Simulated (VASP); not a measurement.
Pb33S32 (a cell with a defect):

```
CELL_PARAMETERS angstrom
11.80000 0.00000 0.00000
0.00000 11.80000 0.00000
0.00000 0.00000 11.80000
ATOMIC_POSITIONS crystal
S 0.25011 0.99997 0.00098
S 0.24888 0.00483 0.50114
S 0.24915 0.50034 0.00562
S 0.23451 0.52270 0.52191
S 0.75065 0.00137 0.00203
S 0.75148 0.99709 0.50235
S 0.75116 0.50135 0.00816
S 0.76864 0.48028 0.52482
S 0.99981 0.25022 0.00097
S 0.00465 0.24877 0.50113
S 0.00122 0.75077 0.00204
S 0.99691 0.75140 0.50236
S 0.50020 0.24942 0.00570
S 0.52225 0.23458 0.52198
S 0.50122 0.75144 0.00806
S 0.47985 0.76871 0.52468
S 0.00025 0.00032 0.25222
S 0.00098 0.00103 0.75208
S 0.99990 0.50075 0.25190
S 0.00324 0.50093 0.75440
S 0.50062 0.00028 0.25188
S 0.50084 0.00314 0.75439
S 0.50027 0.50106 0.22292
S 0.50432 0.50410 0.73634
S 0.24224 0.24243 0.24394
S 0.25293 0.25302 0.74802
S 0.25572 0.74486 0.25472
S 0.24768 0.75451 0.75761
S 0.74462 0.25598 0.25470
S 0.75442 0.24777 0.75758
S 0.75806 0.75825 0.24754
S 0.75017 0.75027 0.75209
Pb 0.99845 0.99861 0.99788
Pb 0.99914 0.99929 0.50101
Pb 0.99841 0.49884 0.99691
Pb 0.00101 0.49963 0.50034
Pb 0.49869 0.99863 0.99689
Pb 0.49956 0.00106 0.50035
Pb 0.49817 0.49840 0.98554
Pb 0.41369 0.41403 0.43676
Pb 0.24674 0.24694 0.99991
Pb 0.23512 0.23522 0.50520
Pb 0.24838 0.74958 0.00177
Pb 0.24563 0.75528 0.50290
Pb 0.74940 0.24853 0.00181
Pb 0.75494 0.24596 0.50303
Pb 0.75073 0.75091 0.00226
Pb 0.76467 0.76476 0.50785
Pb 0.24724 0.99910 0.24746
Pb 0.25027 0.99988 0.75177
Pb 0.24273 0.50019 0.23894
Pb 0.25337 0.50177 0.75255
Pb 0.75025 0.99982 0.24887
Pb 0.74692 0.99903 0.75275
Pb 0.75533 0.49857 0.24218
Pb 0.74603 0.49678 0.75494
Pb 0.99897 0.24734 0.24749
Pb 0.99974 0.25040 0.75177
Pb 0.99968 0.75035 0.24885
Pb 0.99889 0.74710 0.75275
Pb 0.50002 0.24288 0.23901
Pb 0.50156 0.25355 0.75259
Pb 0.49840 0.75551 0.24210
Pb 0.49660 0.74611 0.75486
Pb 0.58438 0.58468 0.44398
```

Base run:

- Program: VASP 6.6.1
- Functional: PBEsol
- Potentials or basis: VASP PAW PBE potentials, release 64 (S, Pb_d)
- Cutoff: 520 eV
- k mesh: 1 × 1 × 1, shifted
- Occupations: fermi-dirac, width 0.05 eV
- Spin: no spin polarisation

Its results: band gap on the k mesh 0.70 eV; pressure 1.9 GPa; largest force 0.109 eV/Å.

Task: The run is repeated on the same cell with these changes: cutoff from 520 eV to 400 eV; further incar settings from LREAL = Auto; ALGO = Normal; EDIFF = 1e-06; NBANDS = 365; ISYM = 0 to LREAL = Auto; ALGO = Normal; EDIFF = 1e-06; NBANDS = 365; ISYM = -1. What comes out?

Result: Band gap on the k mesh 0.81 eV; pressure 1.9 GPa; largest force 0.011 eV/Å.

Caveats: the PAW data sets were made with another functional, which shifts forces and pressure a little; spin-orbit coupling is left out, which moves the levels of the heavy elements.

A k mesh can miss the band edges.

Time and hardware: of two timed runs behind this (PBEsol single point; inputs of 65 atoms), the shorter needed 3.8 min of wall time and the longer 12 min, on one MPI rank of AMD EPYC 7R13 (Zen 3) or AMD EPYC 9R45 (Zen 5), plus one NVIDIA H100 GPU for one of the runs. Launch command: `mpirun -np 1 vasp_std > vasp.out`. The hosts and some GPUs were shared with other jobs.
